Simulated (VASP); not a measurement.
The system is TaF3.

```
Ta F
1.0
     3.90120    0.00000    0.00000
     0.00000    3.90120    0.00000
     0.00000    0.00000    3.90120
Ta F
1 3
Direct
  0.00000 0.00000 0.00000
  0.50000 0.00000 0.00000
  0.00000 0.50000 0.00000
  0.00000 0.00000 0.50000
```

Base run:

* Program: VASP 6.6.1
* Functional: r2SCAN
* Potentials or basis: VASP PAW PBE potentials, release 64 (Ta_pv, F)
* Cutoff: 580 eV
* k mesh: 9 × 9 × 9
* Occupations: fermi-dirac, width 0.05 eV
* Spin: collinear spin
* Starting moments: [2.0, 0.0, 0.0, 0.0] μB

Its results: pressure 23.0 GPa; net moment 0.00 μB per cell.

Question: The run is repeated on the same cell with these changes: functional from r2SCAN to PBE; cutoff from 580 eV to 520 eV. What comes out?

Answer: Pressure 26.1 GPa; net moment 0.39 μB per cell; site moments Ta +0.29; F +0.01 μB.

Caveats: the cell stands under pressure; the PAW data sets were made with another functional, which shifts forces and pressure a little (at least some runs); a moment this small can come from the mesh or the smearing (at least some runs).

Run times: of two timed runs behind this (inputs of 4 atoms), the shorter needed 1.9 min of wall time and the longer 10 min, on one MPI rank of virtual AMD Turin. Launch command: `mpirun -np 1 vasp_std > vasp.out`. The hosts were shared with other jobs, which can slow a run.
